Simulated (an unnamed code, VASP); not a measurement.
LuTa2: VASP beside the unnamed code

File INCAR:

```
SYSTEM = LuTa2
PREC = Accurate
ENCUT = 600
EDIFF = 1E-6
ISMEAR = 0
SIGMA = 0.1
LREAL = .FALSE.
LASPH = .TRUE.
NELM = 60
ALGO = Normal
ISIF = 3
LWAVE = .FALSE.
LCHARG = .FALSE.
GGA = PE
IBRION = 2
NSW = 90
EDIFFG = -0.04
```

Contents of KPOINTS:

```
Automatic mesh
0
G
  4 4 4
  0 0 0
```

POSCAR

```
LuTa2
1.0
    0.0000000000      3.8774993500      3.8774993500
    3.8774993500      0.0000000000      3.8774993500
    3.8774993500      3.8774993500      0.0000000000
Lu Ta
2 4
Direct
    0.0000000000      0.0000000000      0.0000000000
    0.2500000000      0.2500000000      0.2500000000
    0.6250000000      0.6250000000      0.6250000000
    0.1250000000      0.6250000000      0.6250000000
    0.6250000000      0.1250000000      0.6250000000
    0.6250000000      0.6250000000      0.1250000000
```

Input for the unnamed code:

```yaml
crystal:
  lattice:
    - [0.0, 3.87749935, 3.87749935]
    - [3.87749935, 0.0, 3.87749935]
    - [3.87749935, 3.87749935, 0.0]
  atoms:
    - { symbol: Lu, position: [0.0, 0.0, 0.0] }
    - { symbol: Lu, position: [0.25, 0.25, 0.25] }
    - { symbol: Ta, position: [0.625, 0.625, 0.625] }
    - { symbol: Ta, position: [0.125, 0.625, 0.625] }
    - { symbol: Ta, position: [0.625, 0.125, 0.625] }
    - { symbol: Ta, position: [0.625, 0.625, 0.125] }
basis:
  ecutwfc: 420
kpoints:
  mp_grid: { grid: [4, 4, 4] }
hamiltonian:
  xc: pbe
scf:
  occupations: { method: gaussian, width: 0.1 }
  lower_state_search: "off"
output:
  forces: true
  stress: true
  eigenvalues: true
relax:
  adjacent_minimum: "off"
  f_tol: 0.04
  max_steps: 70
  cell: { stress_tol: 0.4 }
```

Change from the starting cell: species swapped into the HfFe2 type (Fd-3m, No. 227).

Alike in both runs: task relaxation of cell and atoms; functional PBE; k mesh 4 × 4 × 4; occupations gaussian, width 0.1 eV; no spin polarisation.

```csv
,VASP,unnamed code
version,VASP 6.6.1,unnamed code
potentials or method,"VASP PAW PBE potentials, release 64 (Lu, Ta_pv)","scalar-relativistic, plane waves, PAW"
plane-wave cutoff (eV),600,420
valence electrons in the cell,94,102
```

The unnamed code gave:

| Property | Result |
| --- | --- |
| gap on the k mesh at the Fermi level, each at its own relaxed structure (eV) | none |
| relaxed volume (Å³/atom) | 21.82 |
| relaxed length of the cell vector where the two differ most in proportion (Å) | 5.699 |

Problem. Which values does VASP return?

Solution. gap on the k mesh at the Fermi level, each at its own relaxed structure (eV): none; relaxed volume (Å³/atom): 21.86; relaxed length of the cell vector where the two differ most in proportion (Å): 5.703.

A gap of «none» marks a metal or a gap that the smearing closes. VASP's potentials hold 94 valence electrons a cell and the unnamed code's 102, so a difference there can come from the potentials and not from the codes.

Spin-orbit coupling is off throughout.

How long it took:

|  | VASP | unnamed code |
| --- | --- | --- |
| wall time | not given | 22 s |
| run on | 1 core | 1 thread |
| processor | Intel Xeon Platinum 8488C (Sapphire Rapids) | Arm Neoverse V2 |
| launch command | `mpirun -np 1 vasp_std > vasp.out` | `dft run input.yaml --threads 1 --pin off --max-ram 2560MiB --backend cpu --events-out ev --progress --plain --runs-dir out` |

Each time is that of a single run on a shared host, so it is rough. The unnamed code's time covers its whole relaxation, of 5 steps. The unnamed code was a development build. These times show the scale of the cost.
